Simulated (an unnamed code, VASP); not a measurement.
**One calculation of Ru2C, two programs**

File INCAR:

```
PREC = Accurate
ENCUT = 600
EDIFF = 1E-7
ISMEAR = 0
SIGMA = 0.1
LREAL = False
LASPH = True
NELM = 100
ALGO = Normal
ISIF = 3
LWAVE = False
LCHARG = False
GGA = PE
IBRION = 2
NSW = 90
EDIFFG = -0.04
```

Contents of KPOINTS:

```
Automatic mesh
0
Gamma
  6 6 6
```

POSCAR

```
Ru2C
1.0
    3.2267650908      0.0000000000      0.0000000000
   -1.6133825454      2.7944605407      0.0000000000
    0.0000000000      0.0000000000      3.4840486861
Ru C
2 1
Direct
    0.3333333333      0.6666666667      0.5000000000
    0.6666666667      0.3333333333      0.5000000000
    0.0000000000      0.0000000000      0.0000000000
```

Input for the unnamed code:

```yaml
crystal:
  lattice:
    - [3.2267650908, 0.0, 0.0]
    - [-1.6133825454, 2.7944605407, 0.0]
    - [0.0, 0.0, 3.4840486861]
  atoms:
    - { symbol: Ru, position: [0.3333333333, 0.6666666667, 0.5] }
    - { symbol: Ru, position: [0.6666666667, 0.3333333333, 0.5] }
    - { symbol: C, position: [0.0, 0.0, 0.0] }
basis:
  ecutwfc: 420
kpoints:
  mp_grid: { grid: [6, 6, 6] }
hamiltonian:
  xc: pbe
scf:
  occupations: { method: gaussian, width: 0.1 }
  lower_state_search: "off"
output:
  forces: true
  stress: true
  eigenvalues: true
relax:
  adjacent_minimum: "off"
  f_tol: 0.04
  max_steps: 70
  cell: { stress_tol: 0.4 }
```

Alike in both runs: task relaxation of cell and atoms; functional PBE; k mesh 6 × 6 × 6; occupations gaussian, width 0.1 eV; no spin polarisation.

|  | VASP | unnamed code |
| --- | --- | --- |
| version | VASP 6.6.1 | unnamed code |
| potentials or method | VASP PAW PBE potentials, release 64 (Ru_pv, C), cutoff 600 eV | scalar-relativistic, plane waves, PAW |
| valence electrons in the cell | 32 | 36 |

The unnamed code gave:

```
gap on the k mesh at the Fermi level, each at its own relaxed structure (eV) : none
relaxed volume (Å³/atom)                                                     : 12.60
relaxed cell length with the largest relative difference (Å)                 : 4.070
```

Estimate VASP's values.

gap on the k mesh at the Fermi level, each at its own relaxed structure (eV): none; relaxed volume (Å³/atom): 12.58; relaxed cell length with the largest relative difference (Å): 4.066.

A gap of «none» marks a metal or a gap that the smearing closes. VASP's potentials hold 32 valence electrons a cell and the unnamed code's 36, so a difference there can come from the potentials and not from the codes.

The k mesh is coarse, so the values compare programs but aren't converged. Noted on VASP's run: the volume moved by over 15 %.

How long it took:

- unnamed code: 29 s of wall time on 1 thread of an Intel Xeon Platinum 8488C (Sapphire Rapids), started by `dft run input.yaml --threads 1 --pin off --max-ram 2560MiB --backend cpu --events-out ev --progress --plain --runs-dir out`.

Each run was timed once on a host shared with other jobs, which can slow it. The unnamed code's time covers its whole relaxation, of 17 steps. The unnamed code was a development build.
